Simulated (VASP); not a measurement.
# Be2H3O (R-3m) in VASP: relaxation of cell and atoms with PBE

Aim: the relaxation of cell and atoms of Be2H3O with PBE.

Everything below comes from runs of VASP 6.6.1. Logs are shortened: lines on timing, memory, paths and dates and some standing lists are left out, and cuts for length are marked.

## 1. The cell of the first run

The structure is trigonal, space group R-3m (No. 166). Conventional cell: a = 4.428 Å, b = 4.428 Å, c = 10.589 Å, α = 90.00°, β = 90.00°, γ = 120.00°. Within 1.8 Å of Be (site symmetry 3m) lie 3 H at 1.32 Å and 1 O at 1.45 Å. H (site symmetry 2/m) has 2 Be at 1.32 Å within 1.8 Å. Within 1.9 Å of O (site symmetry -3m) lie 2 Be at 1.45 Å.

## 2. Relaxation of cell and atoms, PBE

The input, INCAR:

```
SYSTEM = Be2H3O
PREC     = Accurate       ! precision mode
ENCUT    = 600            ! plane-wave cutoff, eV
EDIFF    = 1E-7           ! SCF threshold, eV
ISMEAR   = 0              ! smearing method
SIGMA    = 0.2            ! smearing width, eV
LREAL    = .False.        ! projectors in reciprocal space
LASPH    = .True.         ! aspherical terms in the spheres
NELM     = 120            ! most SCF steps
ALGO     = Normal         ! electronic algorithm
ISIF     = 3              ! what is computed and relaxed
LWAVE    = .False.        ! write WAVECAR
LCHARG   = .False.        ! write CHGCAR
GGA      = PE             ! functional
IBRION   = 2              ! ionic algorithm
NSW      = 36             ! ionic steps
EDIFFG   = -0.08          ! ionic threshold
GGA_COMPAT= .False.      
NELMIN   = 4
```

The input, KPOINTS:

```
Automatic mesh
0
Gamma
  5 5 5
  0 0 0
```

The input, POSCAR:

```
Be2H3O
1.0
    2.2140844100      1.2783022300      3.5296997800
   -2.2140844100      1.2783022300      3.5296997800
    0.0000000000     -2.5566044600      3.5296997800
Be H O
2 3 1
Direct
    0.1370000000      0.1370000000      0.1370000000
    0.8630000000      0.8630000000      0.8630000000
    0.0000000000      0.5000000000      0.0000000000
    0.0000000000      0.0000000000      0.5000000000
    0.5000000000      0.0000000000      0.0000000000
    0.0000000000      0.0000000000      0.0000000000
```

Potentials or basis: VASP PAW PBE potentials, release 64 (Be, H, O).

Run with:

```console
cat potpaw_PBE.64/Be/POTCAR potpaw_PBE.64/H/POTCAR potpaw_PBE.64/O/POTCAR > POTCAR
mpirun -np 1 vasp_std > vasp.out
```

OUTCAR:

```text
SYSTEM = Be2H3O
   PREC = Accurate
   ENCUT = 600
   EDIFF = 1E-7
   ISMEAR = 0
   LREAL = .False.
   LASPH = .True.
   NELM = 120
   ISIF = 3
   GGA = PE
   IBRION = 2
   NSW = 36
   EDIFFG = -0.08
   NELMIN = 4

 ion  position               nearest neighbor table
   1  0.137  0.137  0.137-   4 1.32   3 1.32   5 1.32   6 1.45
   2  0.863  0.863  0.863-   4 1.32   3 1.32   5 1.32   6 1.45
   3  0.000  0.500  0.000-   1 1.32   2 1.32
   4  0.000  0.000  0.500-   1 1.32   2 1.32
   5  0.500  0.000  0.000-   1 1.32   2 1.32
   6  0.000  0.000  0.000-   1 1.45   2 1.45

  LATTYP: Found a trigonal (rhomboedric) cell.
 ALAT       =     4.3583261584
 COS(alpha) =     0.4838464866

  Lattice vectors:

 A1 = (   2.2140844100,   1.2783022300,   3.5296997800)
 A2 = (  -2.2140844100,   1.2783022300,   3.5296997800)
 A3 = (   0.0000000000,  -2.5566044600,   3.5296997800)

Analysis of symmetry for initial positions (statically):
=====================================================================
 Subroutine PRICEL returns:
 Original cell was already a primitive cell.

 Routine SETGRP: Setting up the symmetry group for a
 trigonal (rhombohedral) supercell.

 Subroutine GETGRP returns: Found 12 space group operations
 (whereof 12 operations were pure point group operations)
 out of a pool of 12 trial point group operations.

The static configuration has the point symmetry D_3d.

Analysis of symmetry for dynamics (positions and initial velocities):
=====================================================================
 Subroutine PRICEL returns:
 Original cell was already a primitive cell.

 Routine SETGRP: Setting up the symmetry group for a
 trigonal (rhombohedral) supercell.

 Subroutine GETGRP returns: Found 12 space group operations
 (whereof 12 operations were pure point group operations)
 out of a pool of 12 trial point group operations.

The dynamic configuration has the point symmetry D_3d.

 Subroutine INISYM returns: Found 12 space group operations
 (whereof 12 operations are pure point group operations),
 and found     1 'primitive' translations

----------------------------------------------------------------------------------------

                                     Primitive cell

  volume of cell :      59.9400

  direct lattice vectors                    reciprocal lattice vectors
     2.214084410  1.278302230  3.529699780     0.225826982  0.130381269  0.094436738
    -2.214084410  1.278302230  3.529699780    -0.225826982  0.130381269  0.094436738
     0.000000000 -2.556604460  3.529699780     0.000000000 -0.260762538  0.094436738

  length of vectors
     4.358326158  4.358326158  4.358326158     0.277336255  0.277336255  0.277336255

  position of ions in fractional coordinates (direct lattice)
     0.137000000  0.137000000  0.137000000
     0.863000000  0.863000000  0.863000000
     1.000000000  0.500000000  0.000000000
     0.000000000  0.000000000  0.500000000
     0.500000000  1.000000000  0.000000000
     0.000000000  0.000000000  0.000000000

  ion indices of the primitive-cell ions
   primitive index   ion index
                 1           1
                 2           2
                 3           3
                 4           4
                 5           5
                 6           6

----------------------------------------------------------------------------------------

 KPOINTS: Automatic mesh

Automatic generation of k-mesh.
 Grid dimensions read from file:
 generate k-points for:    5    5    5

 Generating k-lattice:

  Cartesian coordinates                     Fractional coordinates (reciprocal lattice)
     0.045165396  0.026076254  0.018887348     0.200000000 -0.000000000  0.000000000
    -0.045165396  0.026076254  0.018887348    -0.000000000  0.200000000  0.000000000
     0.000000000 -0.052152508  0.018887348     0.000000000  0.000000000  0.200000000

  Length of vectors
     0.055467251  0.055467251  0.055467251

  Shift w.r.t. Gamma in fractional coordinates (k-lattice)
     0.000000000  0.000000000  0.000000000

 Subroutine IBZKPT returns following result:
 ===========================================

 Found     19 irreducible k-points:

 Following reciprocal coordinates:
            Coordinates               Weight
  0.000000  0.000000  0.000000      1.000000
  0.200000  0.000000  0.000000      6.000000
  0.400000  0.000000  0.000000      6.000000
  0.200000  0.200000  0.000000      6.000000
  0.400000  0.200000 -0.000000     12.000000
 -0.400000  0.200000 -0.000000     12.000000
[... 11 lines left out ...]
  0.400000  0.400000  0.400000      2.000000
 -0.400000  0.400000  0.400000      6.000000
   k-points           NKPTS =     19   k-points in BZ     NKDIM =     19   number of bands    NBANDS=     10
   number of dos      NEDOS =    301   number of ions     NIONS =      6
   total plane-waves  NPLWV =  46656
   dimension x,y,z NGX =    36 NGY =   36 NGZ =   36
   dimension x,y,z NGXF=    72 NGYF=   72 NGZF=   72
   ions per type =               2   3   1
   NGX,Y,Z   is equivalent  to a cutoff of  13.73, 13.73, 13.73 a.u.
   NGXF,Y,Z  is equivalent  to a cutoff of  27.46, 27.46, 27.46 a.u.
 SYSTEM =  Be2H3O
   PREC   = accura    normal or accurate (medium, high low for compatibility)
   ISTART =      0    job   : 0-new  1-cont  2-samecut
   ICHARG =      2    charge: 1-file 2-atom 10-const
   ISPIN  =      1    spin polarized calculation?
   LNONCOLLINEAR =      F non collinear calculations
   LSORBIT =      F    spin-orbit coupling
   LASPH  =      T    aspherical Exc in radial PAW
   ENCUT  =  600.0 eV  44.10 Ry    6.64 a.u.   8.70  8.70  8.70*2*pi/ulx,y,z
   NELM   =    120;   NELMIN=  4; NELMDL= -5     # of ELM steps
   EDIFF  = 0.1E-06   stopping-criterion for ELM
   LREAL  =      F    real-space projection
   EDIFFG = -.8E-01   stopping-criterion for IOM
   NSW    =     36    number of steps for IOM
   IBRION =      2    ionic relax: 0-MD 1-quasi-New 2-CG
   NFREE  =      1    steps in history (QN), initial steepest desc. (CG)
   ISIF   =      3    stress and relaxation
   ISYM   =      2    0-nonsym 1-usesym 2-fastsym
   POTIM  = 0.5000    time-step for ionic-motion
   TEBEG  =    0.0;   TEEND  =   0.0 temperature during run
   PSTRESS=    0.0 pullay stress
   NELECT =      13.0000    total number of electrons
   NUPDOWN=      -1.0000    fix difference up-down
   EMIN   =  10.00;   EMAX   =-10.00  energy-range for DOS
   EFERMI =   0.00;   METHOD = LEGACY
   ISMEAR =     0;   SIGMA  =   0.20  broadening in eV -4-tet -1-fermi 0-gaus
   EFERMI_NEDOS =   21; number of points for ismear=-14 and -15
   IALGO  =     38    algorithm
   IMIX   =      4    mixing-type and parameters
     AMIX     =   0.40;   BMIX     =  1.00
     AMIX_MAG =   1.60;   BMIX_MAG =  1.00
  volume/ion in A,a.u.               =       9.99        67.42
  Fermi-wavevector in a.u.,A,eV,Ry     =   0.983597  1.858728 13.163124  0.967462
  Thomas-Fermi vector in A             =   2.114766
   LORBIT       =      0    0 simple, 1 ext, 2 COOP (PROOUT), +10 PAW based schemes
   GGA     = PE    functional components
   LHFCALC =     F    Hartree Fock is set to
   AEXX    =    0.0000 exact exchange contribution
   IVDW    =     0    specifies the selected vdW correction
   LEPSILON=     F    determine dielectric tensor
   LRPA    =     F    only Hartree local field effects (RPA)
 conjugate gradient relaxation of ions
 non-spin polarized calculation
 Gauss-broadening in eV      SIGMA  =   0.20
  energy-cutoff  :      600.00
  volume of cell :       59.94
 maximum number of plane-waves:      2025
   NGX = 17   NGY = 17   NGZ = 17

--------------------------------------- Ionic step        1  -------------------------------------------

 number of electron      13.0000000 magnetization

 Free energy of the ion-electron system (eV)
  ---------------------------------------------------
  ext. energy  EPLUGINS =         0.00000000
  ---------------------------------------------------
  free energy    TOTEN  =       -23.57455435 eV

  energy without entropy =      -23.54313962  energy(sigma->0) =      -23.55884699

------------------------ aborting loop because EDIFF is reached ----------------------------------------

  FORCE on cell =-STRESS in cart. coord.  units (eV):
  Direction    XX          YY          ZZ          XY          YZ          ZX
  --------------------------------------------------------------------------------------
  -------------------------------------------------------------------------------------
  Total        4.9074160      4.9074160      5.9210722     -0.0000000     -0.0000000     -0.0000000
  in kB      131.1736840    131.1736840    158.2683955     -0.0000000     -0.0000000     -0.0000000
  external PRESSURE =     140.2052545 kB  Pullay stress =       0.0000000 kB
[... 305 lines left out ...]
  energy  without entropy=      -24.5399158718  energy(sigma->0) =      -24.55710991

--------------------------------------- Ionic step        9  -------------------------------------------

 number of electron      13.0000001 magnetization

 Free energy of the ion-electron system (eV)
  ---------------------------------------------------
  ext. energy  EPLUGINS =         0.00000000
  ---------------------------------------------------
  free energy    TOTEN  =       -24.59907823 eV

  energy without entropy =      -24.56234736  energy(sigma->0) =      -24.58071279

 E-fermi :  -3.1343     XC(G=0):  -6.4998

 val. band max:       -3.2043029324   @ k =   0.4000   0.2000  -0.0000
 cond. band min:      -3.1327727001   @ k =  -0.2000   0.4000   0.2000
 fundamental gap:      0.0715302324
 Fermi energy:        -3.1342774711

 k-point     1 :       0.0000    0.0000    0.0000
  band No.  band energies     occupation
      1     -20.0305      2.00000
      2      -8.0265      2.00000
      3      -7.4119      2.00000
      4      -4.7078      2.00000
      5      -4.7078      2.00000
      6      -4.0531      2.00000
      7      -4.0531      2.00000
      8       2.8773      0.00000
      9       5.1258      0.00000
     10       5.1258      0.00000
[... 265 lines left out ...]
  FREE ENERGIE OF THE ION-ELECTRON SYSTEM (eV)
  ---------------------------------------------------
  free  energy   TOTEN  =       -24.5990782309 eV

  energy  without entropy=      -24.5623473554  energy(sigma->0) =      -24.58071279

 reached required accuracy - stopping structural energy minimisation
```

Run time: 2.6 min. Hardware: 1 thread of Intel Xeon (Emerald Rapids), shared host; peak memory 0.21 GiB.

What came out:

* Free energy: -24.5991 eV
* Relaxed volume: 13.08 Å³/atom
* Relaxed cell: a = 4.989 Å, b = 4.989 Å, c = 4.989 Å, α = 55.44°, β = 55.44°, γ = 55.44°
* Space group after relaxing (to 0.1 Å): R-3m (No. 166)
* Energy gained by relaxing: 170.8 meV/atom
* Ionic steps: 9
* Pressure after relaxing: -0.7 GPa
* Largest force after relaxing: 0.062 eV/Å
* Band gap on the k mesh: zero (an odd number of electrons rules out a gap without spin polarisation)

Forces in eV/Å, atoms in the order of the input:
```
Be   0.000  0.000  0.062
Be   0.000  0.000 -0.062
H    0.000  0.000  0.000
H    0.000  0.000  0.000
H    0.000  0.000  0.000
O    0.000  0.000  0.000
```

Stress tensor (GPa, compression positive):
```
-0.97  0.00  0.00
 0.00 -0.97  0.00
 0.00  0.00 -0.06
```

The path:
```csv
step,energy change (eV),largest force (eV/Å),pressure (GPa),volume (Å³)
1,0.0000,1.2002,14.02,59.94
2,-0.6118,0.8412,6.21,67.85
3,-0.8962,0.4167,0.20,78.09
4,-0.9050,0.3478,-0.67,80.16
5,-0.9052,0.3343,-0.84,80.60
6,-0.9407,0.0834,-0.45,80.13
7,-0.9844,0.6659,0.64,78.83
8,-0.9997,0.5041,0.30,78.76
9,-1.0245,0.0624,-0.67,78.50
```

Final structure:
```xyz
6
Lattice="2.3205 1.3398 4.2083 -2.3205 1.3398 4.2083 0.0000 -2.6795 4.2083" Properties=species:S:1:pos:R:3 pbc="T T T"
Be    0.0000    0.0000    1.4578
Be    0.0000    0.0000   11.1670
H    -1.1603    0.6699    2.1041
H     0.0000   -1.3398    2.1041
H     1.1603    0.6699    2.1041
O     0.0000    0.0000    0.0000
```

Caveat: the volume moved by over 15 % at a fixed basis, so the end points are rough; an odd number of electrons without spin polarisation forces a metal; a magnetic or distorted state may lie lower; the relaxation stopped at a loose force limit of 0.08 eV/Å, so its end isn't a converged minimum.

The gap in the log of VASP goes by the Fermi energy; the results here count the filled bands.